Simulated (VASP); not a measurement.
# InGaP2 (P3m1) in VASP: notebook

InGaP2 is run at these levels: PBEsol; tasks: single point.

Everything below comes from runs of VASP 6.6.1. Logs are shortened: lines on timing, memory, paths and dates and some standing lists are left out, and cuts for length are marked.

### 1 The cell of the first run

It takes space group P3m1 (No. 156, trigonal). Conventional cell: a = 3.833 Å, b = 3.833 Å, c = 13.442 Å, α = 90.00°, β = 90.00°, γ = 120.00°. Within 3.1 Å of Ga (site symmetry 3m) lie 4 P at 2.35 to 2.36 Å. Within 3.1 Å of Ga (site symmetry 3m) lie 4 P at 2.34 to 2.35 Å. Within 3.2 Å of In (site symmetry 3m) lie 4 P at 2.45 to 2.51 Å. Within 3.2 Å of In (site symmetry 3m) lie 4 P at 2.45 to 2.53 Å. P (site symmetry 3m) has 4 Ga at 2.35 to 2.36 Å within 3.1 Å. P (site symmetry 3m) has 4 In at 2.45 to 2.51 Å within 3.2 Å. P (site symmetry 3m) has 1 Ga at 2.34 Å and 3 In at 2.45 Å within 3.1 Å. P (site symmetry 3m) has 3 Ga at 2.35 Å and 1 In at 2.53 Å within 3.1 Å.

### 2 Single point, PBEsol

Input file INCAR:

```
SYSTEM = InGaP2
PREC = Accurate ; ENCUT = 400
EDIFF = 1E-6 ; ISMEAR = -1
SIGMA = 0.05 ; LREAL = .False.
LASPH = .True. ; NELM = 120
ALGO = Normal ; ISIF = 2
LWAVE = .False. ; LCHARG = .False.
GGA = PS ; NBANDS = 46
GGA_COMPAT = .False.
```

Input file KPOINTS:

```
Automatic mesh
0
Gamma
  6 6 2
  0 0 0
```

Input file POSCAR:

```
InGaP2
1.0
    3.8334612249      0.0000002887      0.0000000000
   -1.9167308625      3.3198746609      0.0000000000
    0.0000000000      0.0000000000     13.4424888076
Ga In P
2 2 4
Direct
    0.3333330000      0.6666670000      0.9928670000
    0.6666670000      0.3333330000      0.2274340000
    0.3333330000      0.6666670000      0.4800520000
    0.6666670000      0.3333330000      0.7454520000
    0.3333330000      0.6666670000      0.1683070000
    0.3333330000      0.6666670000      0.6664720000
    0.6666670000      0.3333330000      0.4013790000
    0.6666670000      0.3333330000      0.9334830000
```

Potentials or basis: VASP PAW PBE potentials, release 64 (Ga_d, In_d, P).

Launch:

```sh
cat potpaw_PBE.64/Ga_d/POTCAR potpaw_PBE.64/In_d/POTCAR potpaw_PBE.64/P/POTCAR > POTCAR
mpirun -np 1 vasp_std > vasp.out
```

OUTCAR:

```text
SYSTEM = InGaP2
   PREC = Accurate
   ENCUT = 400
   EDIFF = 1E-6
   ISMEAR = -1
   LREAL = .False.
   LASPH = .True.
   NELM = 120
   ISIF = 2
   GGA = PS

 ion  position               nearest neighbor table
   1  0.333  0.667  0.993-   8 2.35   8 2.35   8 2.35   5 2.36
   2  0.667  0.333  0.227-   7 2.34   5 2.35   5 2.35   5 2.35
   3  0.333  0.667  0.480-   7 2.45   7 2.45   7 2.45   6 2.51
   4  0.667  0.333  0.745-   6 2.45   6 2.45   6 2.45   8 2.53
   5  0.333  0.667  0.168-   2 2.35   2 2.35   2 2.35   1 2.36
   6  0.333  0.667  0.666-   4 2.45   4 2.45   4 2.45   3 2.51
   7  0.667  0.333  0.401-   2 2.34   3 2.45   3 2.45   3 2.45
   8  0.667  0.333  0.933-   1 2.35   1 2.35   1 2.35   4 2.53

  LATTYP: Found a hexagonal cell.
 ALAT       =     3.8334612249
 C/A-ratio  =     3.5066192193

  Lattice vectors:

 A1 = (   3.8334612249,   0.0000002887,   0.0000000000)
 A2 = (  -1.9167308625,   3.3198746609,   0.0000000000)
 A3 = (   0.0000000000,   0.0000000000,  13.4424888076)

Analysis of symmetry for initial positions (statically):
=====================================================================
 Subroutine PRICEL returns:
 Original cell was already a primitive cell.

 Routine SETGRP: Setting up the symmetry group for a
 hexagonal supercell.

 Subroutine GETGRP returns: Found  6 space group operations
 (whereof  6 operations were pure point group operations)
 out of a pool of 24 trial point group operations.

The static configuration has the point symmetry C_3v.

Analysis of symmetry for dynamics (positions and initial velocities):
=====================================================================
 Subroutine PRICEL returns:
 Original cell was already a primitive cell.

 Routine SETGRP: Setting up the symmetry group for a
 hexagonal supercell.

 Subroutine GETGRP returns: Found  6 space group operations
 (whereof  6 operations were pure point group operations)
 out of a pool of 24 trial point group operations.

The dynamic configuration has the point symmetry C_3v.

 Subroutine INISYM returns: Found  6 space group operations
 (whereof  6 operations are pure point group operations),
 and found     1 'primitive' translations

----------------------------------------------------------------------------------------

                                     Primitive cell

  volume of cell :     171.0773

  direct lattice vectors                    reciprocal lattice vectors
     3.833461225  0.000000289  0.000000000     0.260860851  0.150608109  0.000000000
    -1.916730862  3.319874661  0.000000000    -0.000000023  0.301216178  0.000000000
     0.000000000  0.000000000 13.442488808     0.000000000  0.000000000  0.074390986

  length of vectors
     3.833461225  3.833461225 13.442488808     0.301216178  0.301216178  0.074390986

  position of ions in fractional coordinates (direct lattice)
     0.333333000  0.666667000  0.992867000
     0.666667000  0.333333000  0.227434000
     0.333333000  0.666667000  0.480052000
     0.666667000  0.333333000  0.745452000
     0.333333000  0.666667000  0.168307000
     0.333333000  0.666667000  0.666472000
     0.666667000  0.333333000  0.401379000
     0.666667000  0.333333000  0.933483000

  ion indices of the primitive-cell ions
   primitive index   ion index
                 1           1
                 2           2
                 3           3
                 4           4
                 5           5
                 6           6
                 7           7
                 8           8

----------------------------------------------------------------------------------------

 KPOINTS: Automatic mesh

Automatic generation of k-mesh.
 Grid dimensions read from file:
 generate k-points for:    6    6    2

 Generating k-lattice:

  Cartesian coordinates                     Fractional coordinates (reciprocal lattice)
     0.043476808  0.025101351  0.000000000     0.166666667 -0.000000000  0.000000000
    -0.000000004  0.050202696  0.000000000     0.000000000  0.166666667  0.000000000
     0.000000000  0.000000000  0.037195493     0.000000000  0.000000000  0.500000000

  Length of vectors
     0.050202696  0.050202696  0.037195493

  Shift w.r.t. Gamma in fractional coordinates (k-lattice)
     0.000000000  0.000000000  0.000000000

 Subroutine IBZKPT returns following result:
 ===========================================

 Found     14 irreducible k-points:

 Following reciprocal coordinates:
            Coordinates               Weight
  0.000000  0.000000  0.000000      1.000000
  0.166667 -0.000000  0.000000      6.000000
  0.333333 -0.000000  0.000000      6.000000
  0.500000  0.000000  0.000000      3.000000
  0.166667  0.166667  0.000000      6.000000
  0.333333  0.166667  0.000000     12.000000
  0.333333  0.333333  0.000000      2.000000
  0.000000  0.000000  0.500000      1.000000
  0.166667 -0.000000  0.500000      6.000000
  0.333333 -0.000000  0.500000      6.000000
  0.500000  0.000000  0.500000      3.000000
  0.166667  0.166667  0.500000      6.000000
  0.333333  0.166667  0.500000     12.000000
  0.333333  0.333333  0.500000      2.000000
   k-points           NKPTS =     14   k-points in BZ     NKDIM =     14   number of bands    NBANDS=     46
   number of dos      NEDOS =    301   number of ions     NIONS =      8
   total plane-waves  NPLWV =  70560
   dimension x,y,z NGX =    28 NGY =   28 NGZ =   90
   dimension x,y,z NGXF=    56 NGYF=   56 NGZF=  180
   ions per type =               2   2   4
   NGX,Y,Z   is equivalent  to a cutoff of  12.14, 12.14, 11.13 a.u.
   NGXF,Y,Z  is equivalent  to a cutoff of  24.29, 24.29, 22.26 a.u.
 SYSTEM =  InGaP2
   PREC   = accura    normal or accurate (medium, high low for compatibility)
   ISTART =      0    job   : 0-new  1-cont  2-samecut
   ICHARG =      2    charge: 1-file 2-atom 10-const
   ISPIN  =      1    spin polarized calculation?
   LNONCOLLINEAR =      F non collinear calculations
   LSORBIT =      F    spin-orbit coupling
   LASPH  =      T    aspherical Exc in radial PAW
   ENCUT  =  400.0 eV  29.40 Ry    5.42 a.u.   6.25  6.25 21.92*2*pi/ulx,y,z
   NELM   =    120;   NELMIN=  2; NELMDL= -5     # of ELM steps
   EDIFF  = 0.1E-05   stopping-criterion for ELM
   LREAL  =      F    real-space projection
   EDIFFG = 0.1E-04   stopping-criterion for IOM
   NSW    =      0    number of steps for IOM
   IBRION =     -1    ionic relax: 0-MD 1-quasi-New 2-CG
   NFREE  =      0    steps in history (QN), initial steepest desc. (CG)
   ISIF   =      2    stress and relaxation
   ISYM   =      2    0-nonsym 1-usesym 2-fastsym
   POTIM  = 0.5000    time-step for ionic-motion
   TEBEG  =    0.0;   TEEND  =   0.0 temperature during run
   PSTRESS=    0.0 pullay stress
   NELECT =      72.0000    total number of electrons
   NUPDOWN=      -1.0000    fix difference up-down
   EMIN   =  10.00;   EMAX   =-10.00  energy-range for DOS
   EFERMI =   0.00;   METHOD = LEGACY
   ISMEAR =    -1;   SIGMA  =   0.05  broadening in eV -4-tet -1-fermi 0-gaus
   EFERMI_NEDOS =   21; number of points for ismear=-14 and -15
   IALGO  =     38    algorithm
   IMIX   =      4    mixing-type and parameters
     AMIX     =   0.40;   BMIX     =  1.00
     AMIX_MAG =   1.60;   BMIX_MAG =  1.00
  volume/ion in A,a.u.               =      21.38       144.31
  Fermi-wavevector in a.u.,A,eV,Ry     =   1.226841  2.318393 20.478647  1.505138
  Thomas-Fermi vector in A             =   2.361826
   LORBIT       =      0    0 simple, 1 ext, 2 COOP (PROOUT), +10 PAW based schemes
   GGA     = PS    functional components
   LHFCALC =     F    Hartree Fock is set to
   AEXX    =    0.0000 exact exchange contribution
   IVDW    =     0    specifies the selected vdW correction
   LEPSILON=     F    determine dielectric tensor
   LRPA    =     F    only Hartree local field effects (RPA)
 non-spin polarized calculation
  energy-cutoff  :      400.00
  volume of cell :      171.08
 maximum number of plane-waves:      3139
 NGX is ok and might be reduce to    28
   NGX = 13   NGY = 13   NGZ = 43

 number of electron      71.9999981 magnetization

 Free energy of the ion-electron system (eV)
  ---------------------------------------------------
  ext. energy  EPLUGINS =         0.00000000
  ---------------------------------------------------
  free energy    TOTEN  =       -37.48527357 eV

  energy without entropy =      -37.48522588  energy(sigma->0) =      -37.48524972

 E-fermi :   6.3407     XC(G=0): -10.0053

 val. band max:        5.9845701483   @ k =   0.0000   0.0000   0.0000
 cond. band min:       6.6610917039   @ k =   0.0000   0.0000   0.0000
 fundamental gap:      0.6765215556
 Fermi energy:         6.3406709199

 k-point     1 :       0.0000    0.0000    0.0000
  band No.  band energies     occupation
      1      -9.3115      2.00000
      2      -9.2499      2.00000
      3      -9.2499      2.00000
      4      -9.2413      2.00000
      5      -9.1882      2.00000
      6      -9.1882      2.00000
[... 38 lines left out ...]
     45      10.1564      0.00000
     46      10.6449      0.00000

 k-point     2 :       0.1667   -0.0000    0.0000
  band No.  band energies     occupation
      1      -9.3177      2.00000
      2      -9.2676      2.00000
      3      -9.2399      2.00000
      4      -9.2321      2.00000
      5      -9.1905      2.00000
      6      -9.1799      2.00000
[... 38 lines left out ...]
     45      10.3303      0.00000
     46      11.0144      0.00000

 k-point     3 :       0.3333   -0.0000    0.0000
  band No.  band energies     occupation
      1      -9.3368      2.00000
      2      -9.2983      2.00000
      3      -9.2230      2.00000
      4      -9.2203      2.00000
      5      -9.1914      2.00000
      6      -9.1722      2.00000
[... 528 lines left out ...]
     45      10.6249      0.00000
     46      11.1428      0.00000

 k-point    14 :       0.3333    0.3333    0.5000
  band No.  band energies     occupation
      1      -9.3373      2.00000
      2      -9.3139      2.00000
      3      -9.2231      2.00000
      4      -9.2071      2.00000
      5      -9.1915      2.00000
      6      -9.1708      2.00000
[... 38 lines left out ...]
     45      11.6926      0.00000
     46      11.9461      0.00000

------------------------ aborting loop because EDIFF is reached ----------------------------------------

  FORCE on cell =-STRESS in cart. coord.  units (eV):
  Direction    XX          YY          ZZ          XY          YZ          ZX
  --------------------------------------------------------------------------------------
  -------------------------------------------------------------------------------------
  Total        7.2980671      7.2980671     -0.1817543     -0.0000000      0.0000000      0.0000000
  in kB       68.3480248     68.3480248     -1.7021694     -0.0000000      0.0000000      0.0000000
  external PRESSURE =      44.9979600 kB  Pullay stress =       0.0000000 kB

 VOLUME and BASIS-vectors are now :
 -----------------------------------------------------------------------------
  energy-cutoff  :      400.00
  volume of cell :      171.08
      direct lattice vectors                 reciprocal lattice vectors
     3.833461225  0.000000289  0.000000000     0.260860851  0.150608109  0.000000000
    -1.916730862  3.319874661  0.000000000    -0.000000023  0.301216178  0.000000000
     0.000000000  0.000000000 13.442488808     0.000000000  0.000000000  0.074390986

 POSITION                                       TOTAL-FORCE (eV/Angst)
 -----------------------------------------------------------------------------------
     -0.00000      2.21325     13.34660        -0.000000      0.000000     -0.000740
      1.91673      1.10662      3.05728         0.000000     -0.000000      0.000166
     -0.00000      2.21325      6.45309         0.000000     -0.000000     -0.001878
      1.91673      1.10662     10.02073        -0.000000     -0.000000     -0.003580
     -0.00000      2.21325      2.26246         0.000000     -0.000000      0.001564
     -0.00000      2.21325      8.95904        -0.000000      0.000000      0.002167
      1.91673      1.10662      5.39553         0.000000      0.000000     -0.000663
      1.91673      1.10662     12.54833         0.000000     -0.000000      0.002964
 -----------------------------------------------------------------------------------
    total drift:                               -0.000001     -0.000001     -0.002964

  FREE ENERGIE OF THE ION-ELECTRON SYSTEM (eV)
  ---------------------------------------------------
  free  energy   TOTEN  =       -37.4852735696 eV

  energy  without entropy=      -37.4852258764  energy(sigma->0) =      -37.48524972
```

It took 1.9 min on 1 thread of Intel Xeon (Emerald Rapids), shared host; peak memory 0.28 GiB.

What came out:

```
Free energy            : -37.4853 eV
Pressure               : 4.5 GPa
Largest force          : 0.004 eV/Å
Band gap on the k mesh : 0.68 eV
```

Forces on the atoms (eV/Å):
```
Ga   0.000  0.000 -0.001
Ga   0.000  0.000  0.000
In   0.000  0.000 -0.002
In   0.000  0.000 -0.004
P    0.000  0.000  0.002
P    0.000  0.000  0.002
P    0.000  0.000 -0.001
P    0.000  0.000  0.003
```

Levels at points of the mesh, in eV from the valence-band top:
| k point | band 34 | band 35 | band 36 | band 37 | band 38 | band 39 |
| --- | --- | --- | --- | --- | --- | --- |
| (0.00, 0.00, 0.00) | -0.52 | 0.00 | 0.00 | 0.68 | 1.08 | 2.03 |
| (0.50, 0.00, 0.00) | -2.43 | -2.04 | -1.29 | 0.89 | 1.03 | 1.42 |
| (0.00, 0.00, 0.50) | -0.42 | -0.06 | -0.06 | 1.08 | 1.77 | 2.03 |
| (0.50, 0.00, 0.50) | -2.52 | -1.83 | -1.41 | 0.95 | 1.02 | 1.25 |

Caveat: the stress differs along the axes, from -0 to 7 GPa; semilocal functionals underestimate gaps, and a narrow one can read as zero; the PAW data sets were made with another functional, which shifts forces and pressure a little; spin-orbit coupling is left out, which moves the levels of the heavy elements. A k mesh can miss the band edges.

### 3 Single point, PBEsol

This run uses another cell than the first one, of 21.54 Å³/atom.

Input file INCAR:

```
SYSTEM = InGaP2
ALGO = Normal ; EDIFF = 1E-6
ENCUT = 400 ; GGA = PS
GGA_COMPAT = .FALSE. ; ISIF = 2
ISMEAR = -1 ; LASPH = .TRUE.
LCHARG = .FALSE. ; LREAL = .FALSE.
LWAVE = .FALSE. ; NBANDS = 46
NELM = 120 ; PREC = Accurate
SIGMA = 0.05
```

Input file KPOINTS:

```
k-points
0
G
  6 6 2
  0 0 0
```

Input file POSCAR:

```
InGaP2
1.0
    3.8334610000      0.0000000000      0.0000000000
   -1.9167310000      3.3198750000      0.0000000000
    0.0000000000      0.0000000000     13.5417570000
Ga In P
2 2 4
Direct
    0.3333330000      0.6666670000      0.0002430000
    0.6666670000      0.3333330000      0.2334410000
    0.3333330000      0.6666670000      0.4666380000
    0.6666670000      0.3333330000      0.7334410000
    0.3333330000      0.6666670000      0.1746560000
    0.3333330000      0.6666670000      0.6661850000
    0.6666670000      0.3333330000      0.4078540000
    0.6666670000      0.3333330000      0.9329870000
```

Potentials or basis: VASP PAW PBE potentials, release 64 (Ga_d, In_d, P).

Launch:

```sh
cat potpaw_PBE.64/Ga_d/POTCAR potpaw_PBE.64/In_d/POTCAR potpaw_PBE.64/P/POTCAR > POTCAR
mpirun -np 1 vasp_std > vasp.out
```

Run time: 96 s. Hardware: 1 thread of Intel Xeon (Emerald Rapids), shared host; peak memory 0.28 GiB.

It converged, with:

```
Free energy            : -37.0078 eV
Pressure               : 5.9 GPa
Largest force          : 2.225 eV/Å
Band gap on the k mesh : 0.82 eV
```

Forces in eV/Å, atoms in the order of the input:
```
Ga   0.000  0.000 -0.920
Ga   0.000  0.000 -0.197
In   0.000  0.000  2.225
In   0.000  0.000  1.545
P    0.000  0.000  0.084
P    0.000  0.000 -1.494
P    0.000  0.000 -1.382
P    0.000  0.000  0.139
```

Stress tensor (GPa, compression positive):
```
10.19  0.00  0.00
 0.00 10.19  0.00
 0.00  0.00 -2.74
```

Levels at points of the mesh, in eV from the valence-band top:
```tsv
k point	band 32	band 33	band 34	band 35	band 36	band 37	band 38	band 39	band 40	band 41
(0.00, 0.00, 0.00)	-0.64	-0.41	-0.41	0.00	0.00	0.82	1.28	2.22	2.55	3.49
(0.50, 0.00, 0.00)	-2.53	-2.32	-2.30	-1.97	-1.37	1.14	1.27	1.53	2.29	2.72
(0.00, 0.00, 0.50)	-0.83	-0.30	-0.30	-0.07	-0.07	1.26	2.11	2.24	2.36	3.26
(0.50, 0.00, 0.50)	-2.54	-2.42	-1.98	-1.79	-1.48	1.11	1.26	1.46	2.01	3.16
```

Caveat: the stress differs along the axes, from -3 to 10 GPa; the PAW data sets were made with another functional, which shifts forces and pressure a little; spin-orbit coupling is left out, which moves the levels of the heavy elements. A k mesh can miss the band edges.
